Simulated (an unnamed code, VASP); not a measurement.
One calculation of BaTiO3, two programs

POSCAR

```
BaTiO3
1.0
    3.9987409611      0.0000000000      0.0000000000
    0.0000000000      2.8463249862      2.8546023950
    0.0000000000     -2.8463249862      2.8546023950
Ba Ti O
1 1 3
Direct
    0.0000000000      0.0000000000      0.0000000000
    0.5000000000      0.5124000000      0.5124000000
    0.0000000000      0.4874000000      0.4874000000
    0.5000000000      0.5052400000      0.9918400000
    0.5000000000      0.9918400000      0.5052400000
```

The input INCAR.step1:

```
PREC = Accurate
ENCUT = 520
ISMEAR = 0
SIGMA = 0.01
LREAL = False
LASPH = True
NELM = 100
NBANDS = 28
GGA = PE
ALGO = Normal
EDIFF = 1E-4
LWAVE = True
LCHARG = False
```

The input INCAR.step2:

```
PREC = Accurate
ENCUT = 520
EDIFF = 1E-6
ISMEAR = 0
SIGMA = 0.01
LREAL = False
LASPH = True
NELM = 100
ALGO = Normal
ISIF = 2
LWAVE = False
LCHARG = True
METAGGA = R2SCAN
LMIXTAU = True
LELF = True
LVHAR = True
NBANDS = 28
ISTART = 1
```

The input KPOINTS:

```
Automatic mesh
0
Gamma
  6 6 6
```

Input for the unnamed code:

```yaml
crystal:
  lattice:
    - [3.9987409610569964, 0.0, 0.0]
    - [0.0, 2.846324986180553, 2.854602395019775]
    - [0.0, -2.846324986180553, 2.854602395019775]
  atoms:
    - { symbol: Ba, position: [0.0, 0.0, 0.0] }
    - { symbol: Ti, position: [0.5, 0.5124, 0.5124] }
    - { symbol: O, position: [0.0, 0.4874, 0.4874] }
    - { symbol: O, position: [0.5, 0.50524, 0.99184] }
    - { symbol: O, position: [0.5, 0.99184, 0.50524] }
basis:
  ecutwfc: 600.0
kpoints:
  mp_grid:
    grid: [6, 6, 6]
hamiltonian:
  xc: r2scan
  pseudopotentials:
    kind: paw
scf:
  occupations:
    method: fixed
output:
  stress: true
```

Alike in both runs: task single point; functional r2SCAN; k mesh 6 × 6 × 6; no spin polarisation.

|  | VASP | unnamed code |
| --- | --- | --- |
| version | VASP 6.6.1 | unnamed code |
| potentials or method | VASP PAW PBE potentials, release 64 (Ba_sv, Ti_sv, O), cutoff 520 eV | plane waves, PAW |
| occupations | gaussian, width 0.01 eV | fixed |
| valence electrons in the cell | 40 | 40 |

The unnamed code gave:

- pressure (GPa): -2.6
- traceless stress, the component that is largest in VASP (GPa): -0.40

Problem. Which values does VASP return?

Solution. Pressure (GPa): -0.7; traceless stress, the component that is largest in VASP (GPa): -0.39.

VASP's potentials were made for PBE, not for r2SCAN.

Spin-orbit coupling is off throughout.
